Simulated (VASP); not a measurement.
Write the native input for VASP 6.6.1 that does the following.

```
Task                   : single point
Functional             : r2SCAN
Potentials or basis    : VASP PAW PBE potentials, release 64 (Co)
Cutoff                 : 520 eV
k mesh                 : 17 × 17 × 12
Occupations            : fermi-dirac, width 0.1 eV
Spin                   : no spin polarisation
Dipole correction      : no
Further INCAR settings : ALGO = Normal; EDIFF = 1e-06; NBANDS = 16
```

Crystal: Co.

```
Co
1.0
    -2.12011    2.12004    1.21278
     2.12004   -2.12011    1.21278
     2.12040    2.12040   -1.21290
Co
2
Direct
  0.99999 0.00001 0.00000
  0.75001 0.24999 0.50000
```

One way to write it, as run:

POSCAR

```
Co
1.0
   -2.1201073932      2.1200417444      1.2127754861
    2.1200417444     -2.1201073932      1.2127754861
    2.1203967051      2.1203967051     -1.2128957221
Co
2
Direct
    0.9999945772      0.0000054228      1.0000000000
    0.7500054228      0.2499945772      0.5000000000
```

INCAR.step1

```
SYSTEM = Co
ALGO     = Normal         ! electronic algorithm
EDIFF    = 1E-4           ! SCF threshold, eV
ENCUT    = 520            ! plane-wave cutoff, eV
GGA      = PE             ! functional
ISMEAR   = -1             ! smearing method
LASPH    = .TRUE.         ! aspherical terms in the spheres
LCHARG   = .FALSE.        ! write CHGCAR
LREAL    = .FALSE.        ! projectors in reciprocal space
LWAVE    = .TRUE.         ! write WAVECAR
NBANDS   = 16             ! bands
NELM     = 60             ! most SCF steps
PREC     = Accurate       ! precision mode
SIGMA    = 0.1            ! smearing width, eV
```

INCAR.step2

```
SYSTEM = Co
ALGO     = Normal         ! electronic algorithm
EDIFF    = 1E-6           ! SCF threshold, eV
ENCUT    = 520            ! plane-wave cutoff, eV
ISIF     = 2              ! what is computed and relaxed
ISMEAR   = -1             ! smearing method
ISTART   = 1            
LASPH    = .TRUE.         ! aspherical terms in the spheres
LCHARG   = .FALSE.        ! write CHGCAR
LMIXTAU  = .TRUE.       
LREAL    = .FALSE.        ! projectors in reciprocal space
LWAVE    = .FALSE.        ! write WAVECAR
METAGGA  = R2SCAN         ! meta-GGA
NBANDS   = 16             ! bands
NELM     = 60             ! most SCF steps
PREC     = Accurate       ! precision mode
SIGMA    = 0.1            ! smearing width, eV
```

KPOINTS

```
k-points
0
G
  17 17 12
  0 0 0
```

Potentials or basis: VASP PAW PBE potentials, release 64 (Co).

Launch:

```sh
$ cat potpaw_PBE.64/Co/POTCAR > POTCAR
$ cp INCAR.step1 INCAR
$ mpirun -np 1 vasp_std > vasp.out
$ cp INCAR.step2 INCAR
$ mpirun -np 1 vasp_std > vasp.out
```

It gave:

```json
{
  "Pressure": "0.5 GPa",
  "Band gap on the k mesh": "zero (bands 9 and 10 overlap by 1.41 eV)"
}
```

Caveat: the PAW data sets were made with another functional, which shifts forces and pressure a little; the run has no spin polarisation.

Run time: 6.3 min on 1 thread of Intel(R) Xeon(R) Platinum 8488C (Sapphire Rapids) (shared host), peak memory 0.38 GiB.
